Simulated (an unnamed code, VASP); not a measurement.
**One calculation of BN, two programs**

```
B N
1.0
     2.49747    0.00000    0.00000
    -1.24873    2.16287    0.00000
     0.00000    0.00000    4.13258
B N
2 2
Direct
  0.33333 0.66667 0.99991
  0.66667 0.33333 0.49991
  0.33333 0.66667 0.37409
  0.66667 0.33333 0.87409
```

Alike in both runs: task single point; functional LDA; k mesh 9 × 9 × 6; no spin polarisation.

|  | VASP | unnamed code |
| --- | --- | --- |
| version | VASP 6.6.1 | unnamed code |
| potentials or method | VASP PAW LDA potentials, release 64 (B, N), cutoff 520 eV | scalar-relativistic, plane waves, PAW |
| occupations | gaussian, width 0.01 eV | fixed |
| valence electrons in the cell | 16 | 16 |

```csv
,VASP,unnamed code,unnamed code less VASP
gap on the k mesh at the Fermi level (eV),4.84,4.86,+0.020
least direct gap on the mesh (eV),8.42,8.42,+0.006
pressure (GPa),14.2,12.8,-1.40
"traceless stress, the component that is largest in VASP (GPa)",0.17,0.18,+0.007
```

LDA's correlation is that of Perdew and Zunger in VASP and of Perdew and Wang (1992) in the unnamed code.

Cost of the runs:

- unnamed code: 0.61 s of wall time on 4 threads of an Arm Neoverse V2, started by `dft run input.yaml --threads 4 --pin off --max-ram 10240MiB --backend cpu --events-out ev --progress --plain --runs-dir out`.

Each run was timed once on a host shared with other jobs, which can slow it. A time includes anything else that the run computed. The unnamed code was a development build.
